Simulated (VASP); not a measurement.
# Te2Mo (P-3m1) in VASP: single point with r2SCAN

Aim: the single point of Te2Mo with r2SCAN.

Everything below comes from runs of VASP 6.6.1. Logs are shortened: lines on timing, memory, paths and dates and some standing lists are left out, and cuts for length are marked.

## (1) The cell of the first run

It takes space group P-3m1 (No. 164, trigonal). The conventional cell has a = 3.519 Å, b = 3.519 Å, c = 7.214 Å, α = 90.00°, β = 90.00°, γ = 120.00°. Within 3.6 Å of Mo (site symmetry -3m) lie 6 Te at 2.73 Å and 6 Mo at 3.52 Å. Within 3.6 Å of Te (site symmetry 3m) lie 3 Mo at 2.73 Å and 6 Te at 3.52 Å.

## (2) Single point, r2SCAN

Input file POSCAR:

```
Te2Mo
1.0
    3.5194545161      0.0000000000      0.0000000000
   -1.7597272580      3.0479370184      0.0000000000
    0.0000000000      0.0000000000      7.2144528824
Mo Te
1 2
Direct
    0.0000000000      0.0000000000      0.0000000000
    0.3333333333      0.6666666667      0.2534156080
    0.6666666667      0.3333333333      0.7465843920
```

Input file INCAR.step1:

```
SYSTEM = Te2Mo
  PREC = Accurate
  ENCUT = 550
  ISMEAR = -1
  SIGMA = 0.02
  LREAL = .False.
  LASPH = .True.
  NELM = 120
  NBANDS = 20
  GGA = PE
  ALGO = Normal
  EDIFF = 1E-5
  LWAVE = .True.
  LCHARG = .False.
  GGA_COMPAT = .False.
```

Input file INCAR.step2:

```
SYSTEM = Te2Mo
  PREC = Accurate
  ENCUT = 550
  EDIFF = 1E-6
  ISMEAR = -1
  SIGMA = 0.02
  LREAL = .False.
  LASPH = .True.
  NELM = 120
  ALGO = Normal
  ISIF = 2
  LWAVE = .False.
  LCHARG = .False.
  METAGGA = R2SCAN
  LMIXTAU = .True.
  NBANDS = 20
  ISTART = 1
  GGA_COMPAT = .False.
```

Input file KPOINTS:

```
Automatic mesh
0
Gamma
  6 6 4
  0 0 0
```

Potentials or basis: VASP PAW PBE potentials, release 64 (Mo_sv, Te).

Started as:

```sh
cat potpaw_PBE.64/Mo_sv/POTCAR potpaw_PBE.64/Te/POTCAR > POTCAR
cp INCAR.step1 INCAR
mpirun -np 1 vasp_std > vasp.out
cp INCAR.step2 INCAR
mpirun -np 1 vasp_std > vasp.out
```

OUTCAR:

```text
SYSTEM = Te2Mo
   PREC = Accurate
   ENCUT = 550
   EDIFF = 1E-6
   ISMEAR = -1
   LREAL = .False.
   LASPH = .True.
   NELM = 120
   ISIF = 2
   METAGGA = R2SCAN
   ISTART = 1

 ion  position               nearest neighbor table
   1  0.000  0.000  0.000-   2 2.73   3 2.73   2 2.73   3 2.73   3 2.73   2 2.73
   2  0.333  0.667  0.253-   1 2.73   1 2.73   1 2.73
   3  0.667  0.333  0.747-   1 2.73   1 2.73   1 2.73

  LATTYP: Found a hexagonal cell.
 ALAT       =     3.5194545161
 C/A-ratio  =     2.0498781415

  Lattice vectors:

 A1 = (   3.5194545161,   0.0000000000,   0.0000000000)
 A2 = (  -1.7597272580,   3.0479370184,   0.0000000000)
 A3 = (   0.0000000000,   0.0000000000,   7.2144528824)

Analysis of symmetry for initial positions (statically):
=====================================================================
 Subroutine PRICEL returns:
 Original cell was already a primitive cell.

 Routine SETGRP: Setting up the symmetry group for a
 hexagonal supercell.

 Subroutine GETGRP returns: Found 12 space group operations
 (whereof 12 operations were pure point group operations)
 out of a pool of 24 trial point group operations.

The static configuration has the point symmetry D_3d.

Analysis of symmetry for dynamics (positions and initial velocities):
=====================================================================
 Subroutine PRICEL returns:
 Original cell was already a primitive cell.

 Routine SETGRP: Setting up the symmetry group for a
 hexagonal supercell.

 Subroutine GETGRP returns: Found 12 space group operations
 (whereof 12 operations were pure point group operations)
 out of a pool of 24 trial point group operations.

The dynamic configuration has the point symmetry D_3d.

 Subroutine INISYM returns: Found 12 space group operations
 (whereof 12 operations are pure point group operations),
 and found     1 'primitive' translations

----------------------------------------------------------------------------------------

                                     Primitive cell

  volume of cell :      77.3900

  direct lattice vectors                    reciprocal lattice vectors
     3.519454516  0.000000000  0.000000000     0.284134941  0.164045384  0.000000000
    -1.759727258  3.047937018  0.000000000     0.000000000  0.328090769  0.000000000
[... 81 lines left out ...]
   LNONCOLLINEAR =      F non collinear calculations
   LSORBIT =      F    spin-orbit coupling
   LASPH  =      T    aspherical Exc in radial PAW
   ENCUT  =  550.0 eV  40.42 Ry    6.36 a.u.   6.73  6.73 13.80*2*pi/ulx,y,z
   NELM   =    120;   NELMIN=  2; NELMDL=  0     # of ELM steps
   EDIFF  = 0.1E-05   stopping-criterion for ELM
   LREAL  =      F    real-space projection
   EDIFFG = 0.1E-04   stopping-criterion for IOM
   NSW    =      0    number of steps for IOM
   IBRION =     -1    ionic relax: 0-MD 1-quasi-New 2-CG
   NFREE  =      0    steps in history (QN), initial steepest desc. (CG)
   ISIF   =      2    stress and relaxation
   ISYM   =      2    0-nonsym 1-usesym 2-fastsym
   POTIM  = 0.5000    time-step for ionic-motion
   TEBEG  =    0.0;   TEEND  =   0.0 temperature during run
   PSTRESS=    0.0 pullay stress
   NELECT =      26.0000    total number of electrons
   NUPDOWN=      -1.0000    fix difference up-down
   EMIN   =  10.00;   EMAX   =-10.00  energy-range for DOS
   EFERMI =   0.00;   METHOD = LEGACY
   ISMEAR =    -1;   SIGMA  =   0.02  broadening in eV -4-tet -1-fermi 0-gaus
   EFERMI_NEDOS =   21; number of points for ismear=-14 and -15
   IALGO  =     38    algorithm
   IMIX   =      4    mixing-type and parameters
     AMIX     =   0.40;   BMIX     =  1.00
     AMIX_MAG =   1.60;   BMIX_MAG =  1.00
  volume/ion in A,a.u.               =      25.80       174.08
  Fermi-wavevector in a.u.,A,eV,Ry     =   1.138075  2.150651 17.622478  1.295216
  Thomas-Fermi vector in A             =   2.274780
   LORBIT       =      0    0 simple, 1 ext, 2 COOP (PROOUT), +10 PAW based schemes
   METAGGA = R2SCAN    functional components
   LHFCALC =     F    Hartree Fock is set to
   AEXX    =    0.0000 exact exchange contribution
   IVDW    =     0    specifies the selected vdW correction
   LEPSILON=     F    determine dielectric tensor
   LRPA    =     F    only Hartree local field effects (RPA)
 non-spin polarized calculation
  energy-cutoff  :      550.00
  volume of cell :       77.39
 maximum number of plane-waves:      2295
 NGX is ok and might be reduce to    28

 number of electron      25.9999998 magnetization

 Free energy of the ion-electron system (eV)
  ---------------------------------------------------
  ext. energy  EPLUGINS =         0.00000000
  ---------------------------------------------------
  free energy    TOTEN  =       -77.25045817 eV

  energy without entropy =      -77.24767312  energy(sigma->0) =      -77.24906564

 E-fermi :   8.3759     XC(G=0): -10.8290

 val. band max:        8.1796151651   @ k =   0.3333   0.3333   0.5000
 cond. band min:       8.3960907224   @ k =   0.3333   0.3333   0.2500
 fundamental gap:      0.2164755573
 Fermi energy:         8.3759496768

 k-point     1 :       0.0000    0.0000    0.0000
  band No.  band energies     occupation
      1     -55.1387      2.00000
      2     -28.5294      2.00000
      3     -28.4813      2.00000
      4     -28.4813      2.00000
      5      -5.8079      2.00000
      6      -4.6028      2.00000
[... 541 lines left out ...]
     19      14.1467      0.00000
     20      14.3039      0.00000

------------------------ aborting loop because EDIFF is reached ----------------------------------------

  FORCE on cell =-STRESS in cart. coord.  units (eV):
  Direction    XX          YY          ZZ          XY          YZ          ZX
  --------------------------------------------------------------------------------------
  -------------------------------------------------------------------------------------
  Total        0.5571759      0.5571759      0.7951361      0.0000000      0.0000000      0.0000000
  in kB       11.5350141     11.5350141     16.4614213      0.0000000      0.0000000      0.0000000
  external PRESSURE =      13.1771498 kB  Pullay stress =       0.0000000 kB

 VOLUME and BASIS-vectors are now :
 -----------------------------------------------------------------------------
  energy-cutoff  :      550.00
  volume of cell :       77.39
      direct lattice vectors                 reciprocal lattice vectors
     3.519454516  0.000000000  0.000000000     0.284134941  0.164045384  0.000000000
    -1.759727258  3.047937018  0.000000000     0.000000000  0.328090769  0.000000000
     0.000000000  0.000000000  7.214452882     0.000000000  0.000000000  0.138610650

 POSITION                                       TOTAL-FORCE (eV/Angst)
 -----------------------------------------------------------------------------------
      0.00000      0.00000      0.00000        -0.000000      0.000000     -0.000000
     -0.00000      2.03196      1.82825        -0.000000      0.000000      0.024991
      1.75973      1.01598      5.38620         0.000000     -0.000000     -0.024991
 -----------------------------------------------------------------------------------
    total drift:                               -0.000000     -0.000000     -0.000000

  FREE ENERGIE OF THE ION-ELECTRON SYSTEM (eV)
  ---------------------------------------------------
  free  energy   TOTEN  =       -77.2504581673 eV

  energy  without entropy=      -77.2476731174  energy(sigma->0) =      -77.24906564
```

OUTCAR.step1:

```text
SYSTEM = Te2Mo
   PREC = Accurate
   ENCUT = 550
   ISMEAR = -1
   LREAL = .False.
   LASPH = .True.
[... 774 lines left out ...]
      0.00000      0.00000      0.00000         0.000000      0.000000      0.000000
     -0.00000      2.03196      1.82825        -0.000000      0.000000      0.254255
      1.75973      1.01598      5.38620         0.000000     -0.000000     -0.254255
 -----------------------------------------------------------------------------------
    total drift:                               -0.000000     -0.000000      0.000000

  FREE ENERGIE OF THE ION-ELECTRON SYSTEM (eV)
  ---------------------------------------------------
  free  energy   TOTEN  =       -17.4964634027 eV

  energy  without entropy=      -17.4935740071  energy(sigma->0) =      -17.49501870
```

OSZICAR.step1:

```text
N       E                     dE             d eps       ncg     rms          rms(c)
DAV:   1     0.170612015428E+03    0.17061E+03   -0.12645E+04  1000   0.122E+03
DAV:   2    -0.114165097591E+02   -0.18203E+03   -0.17800E+03  1232   0.288E+02
DAV:   3    -0.180275810983E+02   -0.66111E+01   -0.65191E+01  1192   0.493E+01
DAV:   4    -0.181244652786E+02   -0.96884E-01   -0.96853E-01  1180   0.614E+00
DAV:   5    -0.181262929451E+02   -0.18277E-02   -0.18276E-02  1156   0.790E-01    0.149E+01
DAV:   6    -0.177648569310E+02    0.36144E+00   -0.45169E+00  1008   0.115E+01    0.636E+00
DAV:   7    -0.176316492139E+02    0.13321E+00   -0.31744E+00  1000   0.807E+00    0.406E+00
DAV:   8    -0.174958871207E+02    0.13576E+00   -0.64570E-01  1032   0.413E+00    0.127E+00
DAV:   9    -0.174973057770E+02   -0.14187E-02   -0.35246E-02  1120   0.103E+00    0.462E-01
DAV:  10    -0.174964324148E+02    0.87336E-03   -0.78164E-03  1052   0.582E-01    0.151E-01
DAV:  11    -0.174964801300E+02   -0.47715E-04   -0.27852E-04  1108   0.103E-01    0.757E-02
DAV:  12    -0.174964548371E+02    0.25293E-04   -0.40192E-05  1032   0.441E-02    0.495E-02
DAV:  13    -0.174964634027E+02   -0.85656E-05   -0.23066E-05   968   0.287E-02
   1 F= -.17496463E+02 E0= -.17495019E+02  d E =-.288940E-02
```

Wall time 3.3 min (1 thread of AMD EPYC 7R43 (Zen 3), shared host); peak memory 0.19 GiB.

What came out:

| Quantity | Value |
| --- | --- |
| Free energy | -77.2505 eV |
| Pressure | 1.3 GPa |
| Largest force | 0.025 eV/Å |
| Band gap on the k mesh | zero (bands 13 and 14 overlap by 0.50 eV) |

Forces on the atoms (eV/Å):
```
Mo   0.000  0.000  0.000
Te   0.000  0.000  0.025
Te   0.000  0.000 -0.025
```

Levels at points of the mesh, in eV from the Fermi level:
| k point | band 11 | band 12 | band 13 | band 14 | band 15 | band 16 |
| --- | --- | --- | --- | --- | --- | --- |
| (0.00, 0.00, 0.00) | -1.72 | -1.08 | -1.08 | 1.18 | 1.18 | 3.41 |
| (0.50, 0.00, 0.00) | -3.30 | -1.92 | -1.18 | 0.48 | 0.83 | 2.37 |
| (0.00, 0.00, 0.50) | -1.08 | -1.08 | -0.83 | 1.04 | 1.04 | 3.64 |
| (0.50, 0.00, 0.50) | -2.32 | -2.29 | -0.92 | 0.48 | 1.03 | 2.67 |

Caveat: the PAW data sets were made with another functional, which shifts forces and pressure a little; spin-orbit coupling is left out, which moves the levels of the heavy elements.

The gap in the log of VASP goes by the Fermi energy; the results here count the filled bands.